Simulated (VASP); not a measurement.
# Ti3Zn: single point with LDA

The system is Ti3Zn.

```xyz
4
Lattice="4.0038 0.0000 0.0000 0.0000 4.0038 0.0000 0.0000 0.0000 4.0038" Properties=species:S:1:pos:R:3 pbc="T T T"
Ti    0.0000    2.0019    2.0019
Ti    2.0019    0.0000    2.0019
Ti    2.0019    2.0019    0.0000
Zn    0.0000    0.0000    0.0000
```

| Item | Value |
| --- | --- |
| Program | VASP 6.6.1 |
| Task | single point |
| Functional | LDA |
| Potentials or basis | VASP PAW LDA potentials, release 64 (Ti_sv, Zn) |
| Cutoff | 500 eV |
| k mesh | 4 × 4 × 4 |
| Occupations | gaussian, width 0.1 eV |
| Spin | no spin polarisation |

| Quantity | Value |
| --- | --- |
| Pressure | -7.7 GPa |
| Band gap on the k mesh | zero (bands 24 and 25 overlap by 0.32 eV) |

Levels at points of the mesh, in eV from the Fermi level:
| k point | band 20 | band 21 | band 22 | band 23 | band 24 | band 25 | band 26 | band 27 | band 28 | band 29 |
| --- | --- | --- | --- | --- | --- | --- | --- | --- | --- | --- |
| (0.00, 0.00, 0.00) | -1.10 | -1.10 | -0.97 | -0.97 | -0.97 | 1.99 | 1.99 | 1.99 | 2.06 | 2.06 |
| (0.50, 0.00, 0.00) | -1.88 | -0.93 | -0.93 | -0.67 | 0.17 | 0.68 | 0.68 | 1.10 | 1.49 | 1.72 |
| (0.50, 0.50, 0.00) | -2.72 | -1.28 | -1.13 | -0.31 | -0.14 | -0.14 | 0.88 | 0.88 | 1.71 | 1.73 |
| (0.50, 0.50, 0.50) | -1.64 | -1.64 | -0.32 | -0.32 | -0.32 | 0.71 | 0.71 | 0.71 | 1.10 | 1.99 |

It took 16 s on 1 thread of Intel(R) Xeon(R) Processor (Emerald Rapids) (shared host), peak memory 0.15 GiB.

Caveat: the k points lie up to 0.39 Å⁻¹ apart.
